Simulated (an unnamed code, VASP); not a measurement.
**One calculation of CuI, two programs**

Contents of INCAR:

```
PREC     = Accurate       # precision mode
ENCUT    = 520            # plane-wave cutoff, eV
EDIFF    = 1E-6           # SCF threshold, eV
ISMEAR   = -1             # smearing method
SIGMA    = 0.05           # smearing width, eV
LREAL    = F              # projectors in reciprocal space
LASPH    = T              # aspherical terms in the spheres
NELM     = 60             # most SCF steps
ALGO     = Normal         # electronic algorithm
ISIF     = 2              # what is computed and relaxed
LWAVE    = F              # write WAVECAR
LCHARG   = T              # write CHGCAR
GGA      = PE             # functional
LELF     = T              # ELF
LVHAR    = T            
NBANDS   = 26             # bands
```

The input KPOINTS:

```
regular mesh
0
Gamma
  5 5 6
```

POSCAR

```
CuI
1.0
    3.7081120190     -3.6861789996      0.0000000000
    3.7081120190      3.6861789996      0.0000000000
    0.0000000000      0.0000000000      4.2780907744
I Cu
2 2
Direct
    0.2299573200      0.7700426800      0.2500000000
    0.7700426800      0.2299573200      0.7500000000
    0.5795611700      0.4204388300      0.2500000000
    0.4204388300      0.5795611700      0.7500000000
```

input.yaml

```yaml
crystal:
  lattice:
    - [3.708112019, -3.6861789996, 0.0]
    - [3.708112019, 3.6861789996, 0.0]
    - [0.0, 0.0, 4.2780907744]
  atoms:
    - { symbol: I, position: [0.22995732, 0.77004268, 0.25] }
    - { symbol: I, position: [0.77004268, 0.22995732, 0.75] }
    - { symbol: Cu, position: [0.57956117, 0.42043883, 0.25] }
    - { symbol: Cu, position: [0.42043883, 0.57956117, 0.75] }
hamiltonian:
  xc: pbe
  pseudopotentials: { kind: paw }
kpoints:
  mp_grid: { grid: [5, 5, 6] }
scf:
  occupations: { method: fermi_dirac, width: 0.05 }
output:
  forces: true
  stress: true
  eigenvalues: true
```

Alike in both runs: task single point; functional PBE; k mesh 5 × 5 × 6; occupations fermi-dirac, width 0.05 eV; no spin polarisation.

```csv
,VASP,unnamed code
version,VASP 6.6.1,unnamed code
potentials or method,"VASP PAW PBE potentials, release 64 (I, Cu)",unnamed-code PAW
plane-wave cutoff (eV),520,420
valence electrons in the cell,36,72
```

VASP gave:

| Property | Result |
| --- | --- |
| gap on the k mesh at the Fermi level (eV) | 1.06 |
| least direct gap on the mesh (eV) | 1.06 |
| pressure (GPa) | 2.3 |
| traceless stress, the component that is largest in VASP (GPa) | -1.23 |
| rms of the force components (eV/Å) | 0.147 |

Problem. What did the unnamed code give for the same quantities?

Solution. gap on the k mesh at the Fermi level (eV): 1.04; least direct gap on the mesh (eV): 1.04; pressure (GPa): 2.2; traceless stress, the component that is largest in VASP (GPa): -1.17; rms of the force components (eV/Å): 0.142.

Atom by atom the forces differ by 0.006 eV/Å (rms over components). VASP's potentials hold 36 valence electrons a cell and the unnamed code's 72, so a difference there can come from the potentials and not from the codes.

Neither program's run includes spin-orbit coupling. Noted on the unnamed code's run: odd divisions of the mesh miss points on the zone boundary, where band edges often lie, so the gap on the mesh can be too wide.

Cost of the runs:

|  | VASP | unnamed code |
| --- | --- | --- |
| wall time | not given | 5.6 s |
| run on | 1 core | 2 threads |
| processor | Intel Xeon 6975P-C (Granite Rapids) | Arm Neoverse V1 |
| launch command | `mpirun -np 1 vasp_std > vasp.out` | `dft run input.yaml --threads 2 --pin off --max-ram 5120MiB --backend cpu --events-out ev --progress --plain --runs-dir out` |

Each run was timed once on a shared host, so it is rough. A run may also have computed things that aren't shown. The unnamed code was a development build.
